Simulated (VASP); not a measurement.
Cu: single point with PBEsol

Cu:

```
Cu
1.0
     2.52059    0.00000    0.00000
    -1.26030    2.18290    0.00000
     0.00000    0.00000    4.11652
Cu
2
Direct
  0.33333 0.66667 0.23542
  0.66667 0.33333 0.76458
```

This cell differs from its parent crystal: atoms displaced along a vibrational mode.

| Item | Value |
| --- | --- |
| Program | VASP 6.6.1 |
| Task | single point |
| Functional | PBEsol |
| Potentials or basis | VASP PAW PBE potentials, release 64 (Cu) |
| Cutoff | 520 eV |
| k mesh | 30 × 30 × 14 |
| Occupations | gaussian, width 0.15 eV |
| Spin | no spin polarisation |

```
Pressure               : 2.4 GPa
Largest force          : 1.000 eV/Å
Band gap on the k mesh : zero (bands 11 and 12 overlap by 6.04 eV)
```

Forces on the atoms (eV/Å):
```
Cu   0.000  0.000  1.000
Cu   0.000  0.000 -1.000
```

Stress tensor (GPa, compression positive):
```
1.66 0.00 0.00
0.00 1.66 0.00
0.00 0.00 4.03
```

Levels at points of the mesh, in eV from the Fermi level:
```csv
k point,band 7,band 8,band 9,band 10,band 11,band 12,band 13,band 14,band 15,band 16
"(0.00, 0.00, 0.00)",-2.92,-2.52,-2.52,-1.73,-1.73,-1.08,3.92,21.69,22.36,22.36
"(0.50, 0.00, 0.00)",-2.81,-1.66,-1.61,-1.53,0.00,1.65,7.72,8.65,10.66,11.64
"(0.00, 0.00, 0.50)",-3.14,-3.14,-2.07,-2.07,-1.89,-1.89,12.04,13.56,22.24,22.58
"(0.50, 0.00, 0.50)",-2.00,-1.90,-1.62,-1.57,0.29,0.60,4.94,5.21,16.16,16.88
```

Wall time 5.3 min on 1 thread of Intel(R) Xeon(R) Platinum 8488C (Sapphire Rapids), with other jobs on the host, peak memory 0.46 GiB.

Caveat: the cell differs from its parent crystal (atoms displaced along a vibrational mode); the PAW data sets were made with another functional, which shifts forces and pressure a little.
